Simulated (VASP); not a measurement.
Fe:

```
Fe
1.0
    -1.43325    1.43325    1.43325
     1.43325   -1.43325    1.43325
     1.43325    1.43325   -1.43325
Fe
1
Cartesian
  0.0000 0.0000 0.0000
```

```yaml
Program: VASP 6.6.1
Task: relaxation of cell and atoms
Functional: PBE
Potentials_or_basis: VASP PAW PBE potentials, release 64 (Fe)
Cutoff: 600 eV
k_mesh: 15 × 15 × 15
Occupations: fermi-dirac, width 0.1 eV
Spin: no spin polarisation
```

At the start: pressure -22.9 GPa; volume 11.78 Å³/atom.

Where does the relaxation end?

Over 7 steps the energy falls by 101.4 meV/atom and the volume is 10.51 Å³/atom (-10.8 %); space group Im-3m (No. 229, to 0.05 Å).

The path:
```
step  energy change (eV)  largest force (eV/Å)  pressure (GPa)  volume (Å³)
   1              0.0000                0.0000          -22.91        11.78
   2              0.0908                0.0000           51.16         9.13
   3             -0.1013                0.0000           -0.96        10.55
   4             -0.1014                0.0000           -0.18        10.51
   5             -0.1014                0.0000            0.43        10.49
   6             -0.1013                0.0000           -0.52        10.53
   7             -0.1014                0.0000            0.03        10.51
```

Final structure:
```xyz
1
Lattice="-1.3797 1.3797 1.3797 1.3797 -1.3797 1.3797 1.3797 1.3797 -1.3797" Properties=species:S:1:pos:R:3 pbc="T T T"
Fe    0.0000    0.0000    0.0000
```

Caveat: the volume moved by -11 % from the deposited cell, more than functionals usually miss; the run has no spin polarisation.

Time and hardware: the PBE cell relaxation behind this took 85 s of wall time on one MPI rank of AMD EPYC 7R13. Launch command: `mpirun -np 1 vasp_std > vasp.out`. The host was shared with other jobs.
